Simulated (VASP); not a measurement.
# Cd (Im-3m) in VASP: a series of runs, part 2 of 2

VASP 6.6.1. The steps go on from the part before.

## Step 4: Relaxation of cell and atoms, PBE+D3(BJ)

This run uses another cell than the first one, of 22.72 Å³/atom.

INCAR reads:

```
SYSTEM = Cd
ALGO     = Normal         ! electronic algorithm
EDIFF    = 1E-6           ! SCF threshold, eV
EDIFFG   = -0.01          ! ionic threshold
ENCUT    = 600            ! plane-wave cutoff, eV
GGA      = PE             ! functional
IBRION   = 2              ! ionic algorithm
ISIF     = 3              ! what is computed and relaxed
ISMEAR   = -1             ! smearing method
IVDW     = 12             ! dispersion correction
LASPH    = .TRUE.         ! aspherical terms in the spheres
LCHARG   = .FALSE.        ! write CHGCAR
LREAL    = .FALSE.        ! projectors in reciprocal space
LWAVE    = .FALSE.        ! write WAVECAR
NELM     = 60             ! most SCF steps
NSW      = 60             ! ionic steps
PREC     = Accurate       ! precision mode
SIGMA    = 0.05           ! smearing width, eV
```

KPOINTS reads:

```
k-points
0
G
  10 10 10
  0 0 0
```

POSCAR reads:

```
Cd
1.0
   -1.7843220000      1.7843220000      1.7843220000
    1.7843220000     -1.7843220000      1.7843220000
    1.7843220000      1.7843220000     -1.7843220000
Cd
1
Direct
    0.0000000000      0.0000000000      0.0000000000
```

Potentials or basis: VASP PAW PBE potentials, release 64 (Cd).

Started as:

```
$ cat potpaw_PBE.64/Cd/POTCAR > POTCAR
$ mpirun -np 1 vasp_std > vasp.out
```

OUTCAR:

```text
SYSTEM = Cd
   EDIFF = 1E-6
   EDIFFG = -0.01
   ENCUT = 600
   GGA = PE
   IBRION = 2
   ISIF = 3
   ISMEAR = -1
   IVDW = 12
   LASPH = .TRUE.
   LREAL = .FALSE.
   NELM = 60
   NSW = 60
   PREC = Accurate
 IVDW          = 12

 ion  position               nearest neighbor table
   1  0.000  0.000  0.000-

  LATTYP: Found a body centered cubic cell.
 ALAT       =     3.5686440000

  Lattice vectors:

 A1 = (  -1.7843220000,   1.7843220000,   1.7843220000)
 A2 = (   1.7843220000,  -1.7843220000,   1.7843220000)
 A3 = (   1.7843220000,   1.7843220000,  -1.7843220000)

Analysis of symmetry for initial positions (statically):
=====================================================================
 Subroutine PRICEL returns:
 Original cell was already a primitive cell.

 Routine SETGRP: Setting up the symmetry group for a
 body centered cubic supercell.

 Subroutine GETGRP returns: Found 48 space group operations
 (whereof 48 operations were pure point group operations)
 out of a pool of 48 trial point group operations.

The static configuration has the point symmetry O_h .

Analysis of symmetry for dynamics (positions and initial velocities):
=====================================================================
 Subroutine PRICEL returns:
 Original cell was already a primitive cell.

 Routine SETGRP: Setting up the symmetry group for a
 body centered cubic supercell.

 Subroutine GETGRP returns: Found 48 space group operations
 (whereof 48 operations were pure point group operations)
 out of a pool of 48 trial point group operations.

The dynamic configuration has the point symmetry O_h .

 Subroutine INISYM returns: Found 48 space group operations
 (whereof 48 operations are pure point group operations),
 and found     1 'primitive' translations

----------------------------------------------------------------------------------------

                                     Primitive cell

  volume of cell :      22.7237

  direct lattice vectors                    reciprocal lattice vectors
    -1.784322000  1.784322000  1.784322000     0.000000000  0.280218481  0.280218481
     1.784322000 -1.784322000  1.784322000     0.280218481  0.000000000  0.280218481
     1.784322000  1.784322000 -1.784322000     0.280218481  0.280218481  0.000000000

  length of vectors
     3.090536361  3.090536361  3.090536361     0.396288776  0.396288776  0.396288776

  position of ions in fractional coordinates (direct lattice)
     0.000000000  0.000000000  0.000000000

  ion indices of the primitive-cell ions
   primitive index   ion index
                 1           1

----------------------------------------------------------------------------------------

 KPOINTS: k-points

Automatic generation of k-mesh.
 Grid dimensions read from file:
 generate k-points for:   10   10   10

 Generating k-lattice:

  Cartesian coordinates                     Fractional coordinates (reciprocal lattice)
     0.000000000  0.028021848  0.028021848     0.100000000  0.000000000  0.000000000
     0.028021848  0.000000000  0.028021848     0.000000000  0.100000000  0.000000000
     0.028021848  0.028021848  0.000000000     0.000000000  0.000000000  0.100000000

  Length of vectors
     0.039628878  0.039628878  0.039628878

  Shift w.r.t. Gamma in fractional coordinates (k-lattice)
     0.000000000  0.000000000  0.000000000

 Subroutine IBZKPT returns following result:
 ===========================================

 Found     47 irreducible k-points:

 Following reciprocal coordinates:
            Coordinates               Weight
  0.000000  0.000000  0.000000      1.000000
  0.100000  0.000000  0.000000     12.000000
  0.200000  0.000000  0.000000     12.000000
  0.300000  0.000000  0.000000     12.000000
  0.400000  0.000000  0.000000     12.000000
  0.500000  0.000000  0.000000      6.000000
[... 16 lines left out ...]
  0.300000  0.300000  0.100000      8.000000
 -0.300000  0.300000  0.100000     24.000000
 [... further k-points ...]
   k-points           NKPTS =     47   k-points in BZ     NKDIM =     47   number of bands    NBANDS=     10
   number of dos      NEDOS =    301   number of ions     NIONS =      1
   total plane-waves  NPLWV =  21952
   dimension x,y,z NGX =    28 NGY =   28 NGZ =   28
   dimension x,y,z NGXF=    56 NGYF=   56 NGZF=   56
   ions per type =               1
   NGX,Y,Z   is equivalent  to a cutoff of  15.06, 15.06, 15.06 a.u.
   NGXF,Y,Z  is equivalent  to a cutoff of  30.12, 30.12, 30.12 a.u.
 SYSTEM =  Cd
   PREC   = accura    normal or accurate (medium, high low for compatibility)
   ISTART =      0    job   : 0-new  1-cont  2-samecut
   ICHARG =      2    charge: 1-file 2-atom 10-const
   ISPIN  =      1    spin polarized calculation?
   LNONCOLLINEAR =      F non collinear calculations
   LSORBIT =      F    spin-orbit coupling
   LASPH  =      T    aspherical Exc in radial PAW
   ENCUT  =  600.0 eV  44.10 Ry    6.64 a.u.   6.17  6.17  6.17*2*pi/ulx,y,z
   NELM   =     60;   NELMIN=  2; NELMDL= -5     # of ELM steps
   EDIFF  = 0.1E-05   stopping-criterion for ELM
   LREAL  =      F    real-space projection
   EDIFFG = -.1E-01   stopping-criterion for IOM
   NSW    =     60    number of steps for IOM
   IBRION =      2    ionic relax: 0-MD 1-quasi-New 2-CG
   NFREE  =      1    steps in history (QN), initial steepest desc. (CG)
   ISIF   =      3    stress and relaxation
   ISYM   =      2    0-nonsym 1-usesym 2-fastsym
   POTIM  = 0.5000    time-step for ionic-motion
   TEBEG  =    0.0;   TEEND  =   0.0 temperature during run
   PSTRESS=    0.0 pullay stress
   NELECT =      12.0000    total number of electrons
   NUPDOWN=      -1.0000    fix difference up-down
   EMIN   =  10.00;   EMAX   =-10.00  energy-range for DOS
   EFERMI =   0.00;   METHOD = LEGACY
   ISMEAR =    -1;   SIGMA  =   0.05  broadening in eV -4-tet -1-fermi 0-gaus
   EFERMI_NEDOS =   21; number of points for ismear=-14 and -15
   IALGO  =     38    algorithm
   IMIX   =      4    mixing-type and parameters
     AMIX     =   0.40;   BMIX     =  1.00
     AMIX_MAG =   1.60;   BMIX_MAG =  1.00
  volume/ion in A,a.u.               =      22.72       153.35
  Fermi-wavevector in a.u.,A,eV,Ry     =   1.323250  2.500581 23.823686  1.750992
  Thomas-Fermi vector in A             =   2.452872
   LORBIT       =      0    0 simple, 1 ext, 2 COOP (PROOUT), +10 PAW based schemes
   GGA     = PE    functional components
   LHFCALC =     F    Hartree Fock is set to
   AEXX    =    0.0000 exact exchange contribution
   IVDW    =    12    specifies the selected vdW correction
   LEPSILON=     F    determine dielectric tensor
   LRPA    =     F    only Hartree local field effects (RPA)
 conjugate gradient relaxation of ions
 non-spin polarized calculation
  energy-cutoff  :      600.00
  volume of cell :       22.72
 maximum number of plane-waves:       771
 NGX is ok and might be reduce to    28

--------------------------------------- Ionic step        1  -------------------------------------------

 number of electron      11.9999997 magnetization

 Free energy of the ion-electron system (eV)
  ---------------------------------------------------
  ext. energy  EPLUGINS =         0.00000000
  ---------------------------------------------------
  free energy    TOTEN  =        -0.69331772 eV

  energy without entropy =       -0.68739670  energy(sigma->0) =       -0.69035721

------------------------ aborting loop because EDIFF is reached ----------------------------------------

 Edisp (eV)   -0.42076

 E8    (eV) :    -0.1867
[... 69 lines left out ...]
--------------------------------------- Ionic step        3  -------------------------------------------

 number of electron      12.0000001 magnetization

 Free energy of the ion-electron system (eV)
  ---------------------------------------------------
  ext. energy  EPLUGINS =         0.00000000
  ---------------------------------------------------
  free energy    TOTEN  =        -0.68063314 eV

  energy without entropy =       -0.67557141  energy(sigma->0) =       -0.67810227

 E-fermi :   3.0805     XC(G=0): -10.9964

 val. band max:        3.0565822120   @ k =  -0.4000   0.4000   0.4000
 cond. band min:       3.0934328133   @ k =  -0.4000  -0.4000   0.1000
 fundamental gap:      0.0368506014
 Fermi energy:         3.0804976922

 k-point     1 :       0.0000    0.0000    0.0000
  band No.  band energies     occupation
      1      -6.3763      2.00000
      2      -6.3763      2.00000
      3      -6.3763      2.00000
      4      -5.9445      2.00000
      5      -5.7236      2.00000
      6      -5.7236      2.00000
      7      18.4559      0.00000
      8      18.4559      0.00000
      9      18.4559      0.00000
     10      19.3592      0.00000
[... 287 lines left out ...]
 k-point    24 :      -0.3000    0.3000    0.1000
  band No.  band energies     occupation
      1      -6.5099      2.00000
      2      -6.4937      2.00000
      3      -5.9336      2.00000
      4      -5.7805      2.00000
      5      -5.7046      2.00000
      6      -2.9651      2.00000
      7       8.2449      0.00000
      8      12.7105      0.00000
      9      13.4372      0.00000
     10      17.6775      0.00000

 [... further k-points ...]

------------------------ aborting loop because EDIFF is reached ----------------------------------------

 Edisp (eV)   -0.43856

 E8    (eV) :    -0.1944
[... 24 lines left out ...]
  FREE ENERGIE OF THE ION-ELECTRON SYSTEM (eV)
  ---------------------------------------------------
  free  energy   TOTEN  =        -1.1191932491 eV

  energy  without entropy=       -1.1141315196  energy(sigma->0) =       -1.11666238

 reached required accuracy - stopping structural energy minimisation
```

Wall time 18 s (1 thread of Intel Xeon Platinum 8488C (Sapphire Rapids), shared host); peak memory 0.17 GiB.

What came out:

```yaml
Free_energy: -1.1192 eV
Relaxed_volume: 21.80 Å³/atom
Relaxed_cell: a = 3.048 Å, b = 3.048 Å, c = 3.048 Å, α = 109.47°, β = 109.47°, γ = 109.47°
Space_group_after_relaxing_to_0.1_Å: Im-3m (No. 229)
Energy_gained_by_relaxing: 5.1 meV/atom
Ionic_steps: 3
Pressure_after_relaxing: 0.0 GPa
Band_gap_on_the_k_mesh: zero (bands 6 and 7 overlap by 4.35 eV)
Dispersion_energy_per_atom: -0.439 eV
```

Step by step:
```tsv
step	energy change (eV)	largest force (eV/Å)	pressure (GPa)	volume (Å³)
1	0.0000	0.0000	-1.66	22.72
2	-0.0049	0.0000	-0.34	21.96
3	-0.0051	0.0000	0.00	21.80
```

Final structure:
```
Cd
1.0
    -1.75974    1.75974    1.75974
     1.75974   -1.75974    1.75974
     1.75974    1.75974   -1.75974
Cd
1
Direct
  0.00000 0.00000 0.00000
```

## Step 5: The runs side by side

```tsv
task	level	cell	cutoff (eV)	gap on the mesh (eV)	pressure (GPa)
single point	PBE+D4	a = 3.053 Å, angles 109.5°, 1 atom	520	none	0.4
single point	PBE+D3(BJ)	a = 3.091 Å, angles 109.5°, 1 atom	520	none	-1.6
relaxation of cell and atoms	PBE+D3(BJ)	relaxed from a = 3.091 Å, angles 109.5°, 1 atom	600	none	0.0
```

Alike in all rows: potentials or basis VASP PAW PBE potentials, release 64 (Cd); no spin polarisation; k mesh 10 × 10 × 10; smearing fermi-dirac 0.05 eV.

Caveats: three body term missing (at least some runs).

Absolute energies hang on the potentials; compare differences alone.

The gap in the log of VASP goes by the Fermi energy; the results here count the filled bands.